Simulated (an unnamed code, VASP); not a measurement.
NaH4: VASP beside the unnamed code

Contents of INCAR:

```
PREC     = Accurate       # precision mode
ENCUT    = 500            # plane-wave cutoff, eV
EDIFF    = 1E-7           # SCF threshold, eV
ISMEAR   = 0              # smearing method
SIGMA    = 0.1            # smearing width, eV
LREAL    = False          # projectors in reciprocal space
LASPH    = True           # aspherical terms in the spheres
NELM     = 120            # most SCF steps
ALGO     = Normal         # electronic algorithm
ISIF     = 3              # what is computed and relaxed
LWAVE    = False          # write WAVECAR
LCHARG   = False          # write CHGCAR
GGA      = PE             # functional
IBRION   = 2              # ionic algorithm
NSW      = 90             # ionic steps
EDIFFG   = -0.04          # ionic threshold
GGA_COMPAT= False        
NELMIN   = 4
```

The input KPOINTS:

```
regular mesh
0
Gamma
  6 6 4
```

The input POSCAR:

```
NaH4
1.0
    3.4215189900      0.0000000000      0.0000000000
   -1.7107594900      2.9631223600      0.0000000000
    0.0000000000      0.0000000000      7.3904810100
Na H
1 4
Direct
    0.0000000000      0.0000000000      0.0000000000
    0.3333333300      0.6666666700      0.2500000000
    0.3333333300      0.6666666700      0.7500000000
    0.6666666700      0.3333333300      0.2500000000
    0.6666666700      0.3333333300      0.7500000000
```

Input for the unnamed code:

```yaml
crystal:
  lattice:
    - [3.42151899, 0.0, 0.0]
    - [-1.71075949, 2.96312236, 0.0]
    - [0.0, 0.0, 7.39048101]
  atoms:
    - { symbol: Na, position: [0.0, 0.0, 0.0] }
    - { symbol: H, position: [0.33333333, 0.66666667, 0.25] }
    - { symbol: H, position: [0.33333333, 0.66666667, 0.75] }
    - { symbol: H, position: [0.66666667, 0.33333333, 0.25] }
    - { symbol: H, position: [0.66666667, 0.33333333, 0.75] }
basis:
  ecutwfc: 420
kpoints:
  mp_grid: { grid: [6, 6, 4] }
hamiltonian:
  xc: pbe
scf:
  occupations: { method: gaussian, width: 0.1 }
  lower_state_search: "off"
output:
  forces: true
  stress: true
  eigenvalues: true
relax:
  adjacent_minimum: "off"
  f_tol: 0.04
  max_steps: 70
  cell: { stress_tol: 0.4 }
```

Change from the starting cell: ordered vacancies on the cation sites of aluminium diboride (P6/mmm, No. 191).

Alike in both runs: task relaxation of cell and atoms; functional PBE; k mesh 6 × 6 × 4; occupations gaussian, width 0.1 eV; no spin polarisation.

```csv
,VASP,unnamed code
version,VASP 6.6.1,unnamed code
potentials or method,"VASP PAW PBE potentials, release 64 (Na_pv, H), cutoff 500 eV","scalar-relativistic, plane waves, PAW"
valence electrons in the cell,11,13
```

|  | VASP | unnamed code | unnamed code less VASP |
| --- | --- | --- | --- |
| gap on the k mesh at the Fermi level, each at its own relaxed structure (eV) | none | none | - |
| relaxed volume (Å³/atom) | 9.11 | 9.92 | +0.813 |
| relaxed cell length with the largest relative difference (Å) | 6.317 | 6.738 | +0.4211 |

A gap of «none» marks a metal or a gap that the smearing closes. One of these differences is far larger than is usual between the two programs; its cause wasn't traced. VASP's potentials hold 11 valence electrons a cell and the unnamed code's 13, so a difference there can come from the potentials and not from the codes.

Noted on VASP's run: the volume moved by over 15 %.

Run times:

- unnamed code: 5 s of wall time on 1 thread of an Arm Neoverse V2, started by `dft run input.yaml --threads 1 --pin off --max-ram 2048MiB --backend cpu --events-out ev --progress --plain --runs-dir out`.

Each run was timed once on a host shared with other jobs, which can slow it. The unnamed code's time covers its whole relaxation, of 5 steps. The unnamed code was a development build. These times show the scale of the cost.
